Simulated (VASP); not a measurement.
A run of VASP 6.6.1 is set up as follows.

The input INCAR:

```
SYSTEM = DyMgF
PREC = Accurate
ENCUT = 600
EDIFF = 1E-6
ISMEAR = 0
SIGMA = 0.2
LREAL = .FALSE.
LASPH = .TRUE.
NELM = 200
ALGO = Normal
ISIF = 2
LWAVE = .FALSE.
LCHARG = .FALSE.
GGA = PE
NBANDS = 27
GGA_COMPAT = .FALSE.
LMAXMIX = 6
```

File KPOINTS:

```
regular mesh
0
G
  6 6 6
  0 0 0
```

The input POSCAR:

```
DyMgF
1.0
   -1.9417962636      1.9417962636      8.7018828795
    1.9417962636     -1.9417962636      8.7018828795
    1.9417962636      1.9417962636     -8.7018828795
Dy Mg F
2 2 2
Direct
    0.3440154830      0.3440154830      0.0000000000
    0.6559845170      0.6559845170      0.0000000000
    0.0000000000      0.5000000000      0.5000000000
    0.5000000000      0.0000000000      0.5000000000
    0.2196371406      0.2196371406      0.0000000000
    0.7803628594      0.7803628594      0.0000000000
```

Potentials or basis: VASP PAW PBE potentials, release 64 (Dy_3, Mg, F), 4f in core.

Command:

```console
$ cat potpaw_PBE.64/Dy_3/POTCAR potpaw_PBE.64/Mg/POTCAR potpaw_PBE.64/F/POTCAR > POTCAR
$ mpirun -np 1 vasp_std > vasp.out
```

Predict the band gap on the k mesh.

zero (bands 18 and 19 overlap by 0.34 eV).

Predict the largest force.

0.201 eV/Å.

What does it give for the pressure?

0.4 GPa.

Forces in eV/Å, atoms in the order of the input:
```
Dy   0.000  0.000  0.141
Dy   0.000  0.000 -0.141
Mg   0.000  0.000  0.000
Mg   0.000  0.000  0.000
F    0.000  0.000 -0.201
F    0.000  0.000  0.201
```

Caveat: spin-orbit coupling is left out, which moves the levels of the heavy elements; the 4f electrons are frozen in the core, so they carry no moment and show no levels; the run has no spin polarisation. Spin polarisation is off, so any magnetic state and its effect on volume and gap are missing.

The PBE single point behind this (6 atoms in its input) took 5.8 min of wall time on one MPI rank of Intel Xeon 6975P-C (Granite Rapids). The host was shared, so the time is rough.
